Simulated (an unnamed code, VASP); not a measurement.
**Two plane-wave programs on ScAl7N8**

INCAR

```
SYSTEM = ScAl7N8
ALGO = Normal
EDIFF = 1E-7
ENCUT = 520
GGA = PS
ISIF = 2
ISMEAR = 0
LASPH = .True.
LCHARG = .True.
LELF = .True.
LREAL = Auto
LVHAR = .True.
LWAVE = .False.
NBANDS = 50
NELM = 60
PREC = Accurate
SIGMA = 0.01
```

Contents of KPOINTS:

```
k-points
0
Gamma
  6 6 6
  0 0 0
```

Contents of POSCAR:

```
ScAl7N8
1.0
    3.1653429529     -0.0036621200      5.0137535171
    3.1653429529      0.0036621200     -5.0137535171
   -3.1653429529      5.4897408600     -0.0040008947
Sc Al N
1 7 8
Direct
    0.1477365650      0.1865571880      0.3342937470
    0.1499928904      0.1858493770      0.8335994023
    0.6483791810      0.6839017834      0.3322809583
    0.6477500313      0.6836065179      0.8335994023
    0.0659825067      0.6010519027      0.1652885906
    0.5642366819      0.0993060779      0.1652885906
    0.0649965632      0.6034603493      0.6684569185
    0.5672217023      0.1000587311      0.6672804394
    0.3799539059      0.9542539559      0.3342078558
    0.8766581181      0.4563483193      0.3330064314
    0.3757457783      0.9590899649      0.8330018462
    0.8739118873      0.4572560739      0.8330018462
    0.2945495382      0.3787868953      0.1624173785
    0.2935609272      0.3813063238      0.6748672571
    0.7836304771      0.8678678343      0.1624173785
    0.7936932461      0.8732987051      0.6669919572
```

Input for the unnamed code:

```yaml
crystal:
  lattice:
    - [3.1653429529, -0.00366212, 5.0137535171]
    - [3.1653429529, 0.00366212, -5.0137535171]
    - [-3.1653429529, 5.48974086, -0.0040008947]
  atoms:
    - { symbol: Sc, position: [0.147736565, 0.186557188, 0.334293747] }
    - { symbol: Al, position: [0.1499928904, 0.185849377, 0.8335994023] }
    - { symbol: Al, position: [0.648379181, 0.6839017834, 0.3322809583] }
    - { symbol: Al, position: [0.6477500313, 0.6836065179, 0.8335994023] }
    - { symbol: Al, position: [0.0659825067, 0.6010519027, 0.1652885906] }
    - { symbol: Al, position: [0.5642366819, 0.0993060779, 0.1652885906] }
    - { symbol: Al, position: [0.0649965632, 0.6034603493, 0.6684569185] }
    - { symbol: Al, position: [0.5672217023, 0.1000587311, 0.6672804394] }
    - { symbol: "N", position: [0.3799539059, 0.9542539559, 0.3342078558] }
    - { symbol: "N", position: [0.8766581181, 0.4563483193, 0.3330064314] }
    - { symbol: "N", position: [0.3757457783, 0.9590899649, 0.8330018462] }
    - { symbol: "N", position: [0.8739118873, 0.4572560739, 0.8330018462] }
    - { symbol: "N", position: [0.2945495382, 0.3787868953, 0.1624173785] }
    - { symbol: "N", position: [0.2935609272, 0.3813063238, 0.6748672571] }
    - { symbol: "N", position: [0.7836304771, 0.8678678343, 0.1624173785] }
    - { symbol: "N", position: [0.7936932461, 0.8732987051, 0.6669919572] }
basis:
  ecutwfc: 420
  xc_grid: 2
kpoints:
  mp_grid: { grid: [6, 6, 6] }
hamiltonian:
  xc: pbesol
  pseudopotentials: { kind: paw, paw: { folder: soft_1 } }
scf:
  occupations: { method: fixed }
output:
  forces: true
  stress: true
  eigenvalues: true
  polarization: {}
```

Change from the starting cell: polar distortion scaled by 0.40.

Alike in both runs: task single point; functional PBEsol; k mesh 6 × 6 × 6; no spin polarisation.

|  | VASP | unnamed code |
| --- | --- | --- |
| version | VASP 6.6.1 | unnamed code |
| potentials or method | VASP PAW PBE potentials, release 64 (Sc_sv, Al, N) | scalar-relativistic, plane waves, PAW |
| plane-wave cutoff (eV) | 520 | 420 |
| occupations | gaussian, width 0.01 eV | fixed |
| valence electrons in the cell | 72 | 72 |

|  | VASP | unnamed code | unnamed code less VASP |
| --- | --- | --- | --- |
| gap on the k mesh at the Fermi level (eV) | 2.74 | 2.72 | -0.014 |
| least direct gap on the mesh (eV) | 2.74 | 2.72 | -0.014 |
| pressure (GPa) | 5.5 | 5.3 | -0.24 |
| traceless stress, the component that is largest in VASP (GPa) | -18.55 | -18.25 | +0.292 |
| rms of the force components (eV/Å) | 0.897 | 0.875 | -0.0218 |

VASP's potentials were made for PBE, not for PBEsol, and the unnamed code warns of the same on its side. Atom by atom the forces differ by 0.026 eV/Å (rms over components).

Cost of the runs:

- unnamed code: 13 s of wall time on 8 threads of an Intel Xeon 6975P-C (Granite Rapids), started by `dft run input.yaml --threads 8 --pin off --max-ram 24576MiB --backend cpu --events-out ev --progress --plain --runs-dir out`.

Each run was timed once on a host shared with other jobs, which can slow it. A run may also have computed things that aren't shown. The unnamed code was a development build.
